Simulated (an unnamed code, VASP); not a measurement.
## Two plane-wave programs on WC

```
W C
1.0
     0.00000    2.25448    2.07412
     2.25448    0.00000    2.07412
     2.25448    2.25448    0.00000
W C
1 1
Direct
  0.00000 0.00000 0.00000
  0.50000 0.50000 0.50000
```

Alike in both runs: task single point; functional PBEsol; k mesh 20 × 20 × 20; occupations gaussian, width 0.15 eV; no spin polarisation.

|  | VASP | unnamed code |
| --- | --- | --- |
| version | VASP 6.6.1 | unnamed code |
| potentials or method | VASP PAW PBE potentials, release 64 (W_sv, C_h) | scalar-relativistic, plane waves, PAW |
| plane-wave cutoff (eV) | 1300 | 420 |
| valence electrons in the cell | 18 | 18 |

|  | VASP | unnamed code | unnamed code less VASP |
| --- | --- | --- | --- |
| gap on the k mesh at the Fermi level (eV) | none | none | - |
| pressure (GPa) | -3.5 | -4.4 | -0.91 |
| traceless stress, the component that is largest in VASP (GPa) | 35.83 | 35.66 | -0.163 |

VASP's potentials were made for PBE, not for PBEsol. A gap of «none» marks a metal or a gap that the smearing closes. With one functional, cell and mesh, what is left measures potentials, basis and numerics.

Spin-orbit coupling is off throughout.

Run times:

- unnamed code: 16 s of wall time on 1 thread of an Arm Neoverse V1, started by `dft run input.yaml --threads 1 --pin off --max-ram 2560MiB --backend cpu --events-out ev --progress --plain --runs-dir out`.

Each run was timed once on a shared host, so it is rough. A time includes anything else that the run computed. The unnamed code was a development build. These times show the scale of the cost.
